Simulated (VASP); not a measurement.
Here is a VASP 6.6.1 calculation.

File INCAR:

```
PREC     = Accurate       # precision mode
ENCUT    = 520            # plane-wave cutoff, eV
EDIFF    = 1E-7           # SCF threshold, eV
ISMEAR   = 0              # smearing method
SIGMA    = 0.1            # smearing width, eV
LREAL    = False          # projectors in reciprocal space
LASPH    = True           # aspherical terms in the spheres
NELM     = 100            # most SCF steps
ALGO     = Normal         # electronic algorithm
ISIF     = 2              # what is computed and relaxed
LWAVE    = False          # write WAVECAR
LCHARG   = True           # write CHGCAR
GGA      = PE             # functional
LELF     = True           # ELF
LVHAR    = True         
NBANDS   = 47             # bands
```

File KPOINTS:

```
Automatic mesh
0
Gamma
  6 6 2
```

File POSCAR:

```
Zn2Pb
1.0
    3.2293506635     -0.0000000030      0.0000000000
   -1.6146753291      2.7966997139      0.0000000000
    0.0000000000      0.0000000000     14.6527891012
Zn Pb
4 2
Direct
    0.0000000000      0.0000000000      0.7016086689
    0.0000000000      0.0000000000      0.2983913311
    0.3333333333      0.6666666667      0.4343269351
    0.6666666667      0.3333333333      0.5656730649
    0.3333333333      0.6666666667      0.8780756372
    0.6666666667      0.3333333333      0.1219243628
```

Potentials or basis: VASP PAW PBE potentials, release 64 (Zn, Pb_d).

Run with:

```console
$ cat potpaw_PBE.64/Zn/POTCAR potpaw_PBE.64/Pb_d/POTCAR > POTCAR
$ mpirun -np 1 vasp_std > vasp.out
```

(1) Estimate the band gap on the k mesh.

(2) Estimate the largest force.

## Answers

(1) zero (bands 38 and 39 overlap by 4.53 eV).

(2) 0.026 eV/Å.

Caveat: the k points lie up to 0.37 Å⁻¹ apart, too coarse for converged energies and pressures of a metal; spin-orbit coupling is left out, which moves the levels of the heavy elements.

Time and hardware: the PBE single point behind this (6 atoms in its input) needed 70 s of wall time on one MPI rank of AMD EPYC 9R45 (Zen 5). The host was shared with other jobs.
